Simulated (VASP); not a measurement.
# CsSc (Pmma) in VASP: single point with PBE

Aim: the single point of CsSc with PBE.

Everything below comes from runs of VASP 6.6.1. Logs are shortened: lines on timing, memory, paths and dates and some standing lists are left out, and cuts for length are marked.

## 1. The cell of the first run

The structure is orthorhombic, space group Pmma (No. 51). Conventional cell: a = 5.562 Å, b = 3.628 Å, c = 11.239 Å, α = 90.00°, β = 90.00°, γ = 90.00°. Within 4.8 Å of Cs (site symmetry mm2) lie 2 Cs at 3.63 Å and 6 Sc at 4.17 to 4.43 Å. Sc (site symmetry mm2) has 4 Sc at 2.90 to 3.63 Å within 3.8 Å.

## 2. Single point, PBE

The input, INCAR:

```
SYSTEM = CsSc
PREC = Accurate
ENCUT = 520
EDIFF = 1E-6
ISMEAR = 0
SIGMA = 0.1
LREAL = .False.
LASPH = .True.
NELM = 60
ALGO = Fast
ISIF = 2
LWAVE = .False.
LCHARG = .False.
GGA = PE
NBANDS = 28
```

The input, KPOINTS:

```
regular mesh
0
Gamma
  8 12 4
  0 0 0
```

The input, POSCAR:

```
CsSc
1.0
    5.5623953551      0.0000000000      0.0000000000
    0.0000000000      3.6277724542      0.0000000000
    0.0000000000      0.0000000000     11.2393320248
Cs Sc
2 2
Direct
    0.7500000000      0.0000000000      0.7026338098
    0.2500000000      0.0000000000      0.2973661902
    0.7500000000      0.5000000000      0.0369760993
    0.2500000000      0.5000000000      0.9630239007
```

Potentials or basis: VASP PAW PBE potentials, release 64 (Cs_sv, Sc_sv).

Launch:

```bash
> cat potpaw_PBE.64/Cs_sv/POTCAR potpaw_PBE.64/Sc_sv/POTCAR > POTCAR
> mpirun -np 1 vasp_std > vasp.out
```

OUTCAR:

```text
SYSTEM = CsSc
   PREC = Accurate
   ENCUT = 520
   EDIFF = 1E-6
   ISMEAR = 0
   LREAL = .False.
   LASPH = .True.
   NELM = 60
   ISIF = 2
   GGA = PE

 ion  position               nearest neighbor table
   1  0.750  0.000  0.703-
   2  0.250  0.000  0.297-
   3  0.750  0.500  0.037-   4 2.90   4 2.90
   4  0.250  0.500  0.963-   3 2.90   3 2.90

  LATTYP: Found a simple orthorhombic cell.
 ALAT       =     3.6277724542
 B/A-ratio  =     1.5332812147
 C/A-ratio  =     3.0981358855

  Lattice vectors:

 A1 = (   0.0000000000,  -3.6277724542,   0.0000000000)
 A2 = (   5.5623953551,   0.0000000000,   0.0000000000)
 A3 = (   0.0000000000,   0.0000000000,  11.2393320248)

Analysis of symmetry for initial positions (statically):
=====================================================================
 Subroutine PRICEL returns:
 Original cell was already a primitive cell.

 Routine SETGRP: Setting up the symmetry group for a
 simple orthorhombic supercell.

 Subroutine GETGRP returns: Found  8 space group operations
 (whereof  4 operations were pure point group operations)
 out of a pool of  8 trial point group operations.

The static configuration has the point symmetry C_2h.
 The point group associated with its full space group is D_2h.

Analysis of symmetry for dynamics (positions and initial velocities):
=====================================================================
 Subroutine PRICEL returns:
 Original cell was already a primitive cell.

 Routine SETGRP: Setting up the symmetry group for a
 simple orthorhombic supercell.

 Subroutine GETGRP returns: Found  8 space group operations
 (whereof  4 operations were pure point group operations)
 out of a pool of  8 trial point group operations.

The dynamic configuration has the point symmetry C_2h.
 The point group associated with its full space group is D_2h.

 Subroutine INISYM returns: Found  8 space group operations
 (whereof  4 operations are pure point group operations),
 and found     1 'primitive' translations

----------------------------------------------------------------------------------------

                                     Primitive cell

  volume of cell :     226.7997

  direct lattice vectors                    reciprocal lattice vectors
     5.562395355  0.000000000  0.000000000     0.179778663  0.000000000  0.000000000
     0.000000000  3.627772454  0.000000000     0.000000000  0.275651247  0.000000000
     0.000000000  0.000000000 11.239332025     0.000000000  0.000000000  0.088973259

[... 88 lines left out ...]
   LREAL  =      F    real-space projection
   EDIFFG = 0.1E-04   stopping-criterion for IOM
   NSW    =      0    number of steps for IOM
   IBRION =     -1    ionic relax: 0-MD 1-quasi-New 2-CG
   NFREE  =      0    steps in history (QN), initial steepest desc. (CG)
   ISIF   =      2    stress and relaxation
   ISYM   =      2    0-nonsym 1-usesym 2-fastsym
   POTIM  = 0.5000    time-step for ionic-motion
   TEBEG  =    0.0;   TEEND  =   0.0 temperature during run
   PSTRESS=    0.0 pullay stress
   NELECT =      40.0000    total number of electrons
   NUPDOWN=      -1.0000    fix difference up-down
   EMIN   =  10.00;   EMAX   =-10.00  energy-range for DOS
   EFERMI =   0.00;   METHOD = LEGACY
   ISMEAR =     0;   SIGMA  =   0.10  broadening in eV -4-tet -1-fermi 0-gaus
   EFERMI_NEDOS =   21; number of points for ismear=-14 and -15
   IALGO  =     68    algorithm
   IMIX   =      4    mixing-type and parameters
     AMIX     =   0.40;   BMIX     =  1.00
     AMIX_MAG =   1.60;   BMIX_MAG =  1.00
  volume/ion in A,a.u.               =      56.70       382.63
  Fermi-wavevector in a.u.,A,eV,Ry     =   0.918080  1.734920 11.467964  0.842872
  Thomas-Fermi vector in A             =   2.043122
   LORBIT       =      0    0 simple, 1 ext, 2 COOP (PROOUT), +10 PAW based schemes
   GGA     = PE    functional components
   LHFCALC =     F    Hartree Fock is set to
   AEXX    =    0.0000 exact exchange contribution
   IVDW    =     0    specifies the selected vdW correction
   LEPSILON=     F    determine dielectric tensor
   LRPA    =     F    only Hartree local field effects (RPA)
 non-spin polarized calculation
 RMM-DIIS sequential band-by-band and
 Gauss-broadening in eV      SIGMA  =   0.10
  energy-cutoff  :      520.00
  volume of cell :      226.80
 maximum number of plane-waves:      6138
 NGX is ok and might be reduce to    42

 number of electron      40.0000000 magnetization

 Free energy of the ion-electron system (eV)
  ---------------------------------------------------
  ext. energy  EPLUGINS =         0.00000000
  ---------------------------------------------------
  free energy    TOTEN  =       -11.00574733 eV

  energy without entropy =      -10.96470941  energy(sigma->0) =      -10.98522837

 E-fermi :   1.5585     XC(G=0):  -7.0141

 val. band max:        1.5583466212   @ k =   0.2500   0.4167   0.0000
 cond. band min:       1.5591819783   @ k =   0.0000   0.3333   0.5000
 fundamental gap:      0.0008353571
 Fermi energy:         1.5585379299

 k-point     1 :       0.0000    0.0000    0.0000
  band No.  band energies     occupation
      1     -48.5806      2.00000
      2     -48.5055      2.00000
      3     -27.3075      2.00000
      4     -27.3038      2.00000
      5     -27.2925      2.00000
      6     -27.1687      2.00000
[... 733 lines left out ...]
     27       3.1328      0.00000
     28       3.5782      0.00000

 [... further k-points ...]

------------------------ aborting loop because EDIFF is reached ----------------------------------------

  FORCE on cell =-STRESS in cart. coord.  units (eV):
  Direction    XX          YY          ZZ          XY          YZ          ZX
  --------------------------------------------------------------------------------------
  -------------------------------------------------------------------------------------
  Total       -0.0042830      0.0153070      0.0285894      0.0000000      0.0000000      0.0000000
  in kB       -0.0302560      0.1081330      0.2019637      0.0000000      0.0000000      0.0000000
  external PRESSURE =       0.0932802 kB  Pullay stress =       0.0000000 kB

 VOLUME and BASIS-vectors are now :
 -----------------------------------------------------------------------------
  energy-cutoff  :      520.00
  volume of cell :      226.80
      direct lattice vectors                 reciprocal lattice vectors
     5.562395355  0.000000000  0.000000000     0.179778663  0.000000000  0.000000000
     0.000000000  3.627772454  0.000000000     0.000000000  0.275651247  0.000000000
     0.000000000  0.000000000 11.239332025     0.000000000  0.000000000  0.088973259

 POSITION                                       TOTAL-FORCE (eV/Angst)
 -----------------------------------------------------------------------------------
      4.17180      0.00000      7.89713         0.000000      0.000000     -0.005882
      1.39060      0.00000      3.34220         0.000000      0.000000      0.005882
      4.17180      1.81389      0.41559         0.000000      0.000000      0.003859
      1.39060      1.81389     10.82375         0.000000     -0.000000     -0.003859
 -----------------------------------------------------------------------------------
    total drift:                                0.000000      0.000000     -0.000000

  FREE ENERGIE OF THE ION-ELECTRON SYSTEM (eV)
  ---------------------------------------------------
  free  energy   TOTEN  =       -11.0057473326 eV

  energy  without entropy=      -10.9647094146  energy(sigma->0) =      -10.98522837
```

stdout:

```text
POSCAR found type information on POSCAR CsSc
 POSCAR found :  2 types and       4 ions
 scaLAPACK will be used
 LDA part: xc-table for (Slater+PW92), standard interpolation
 POSCAR, INCAR and KPOINTS ok, starting setup
 FFT: planning ... GRIDC
 FFT: planning ... GRID_SOFT
 FFT: planning ... GRID
 WAVECAR not read
 entering main loop
```

It took 14 min on 1 thread of Intel Xeon Platinum 8488C (Sapphire Rapids), shared host; peak memory 0.71 GiB.

What came out:

| Quantity | Value |
| --- | --- |
| Free energy | -11.0057 eV |
| Pressure | 0.0 GPa |
| Largest force | 0.006 eV/Å |
| Band gap on the k mesh | zero (bands 20 and 21 overlap by 0.14 eV) |

Forces on the atoms (eV/Å):
```
Cs   0.000  0.000 -0.006
Cs   0.000  0.000  0.006
Sc   0.000  0.000  0.004
Sc   0.000  0.000 -0.004
```

Caveat: spin-orbit coupling is left out, which moves the levels of the heavy elements.
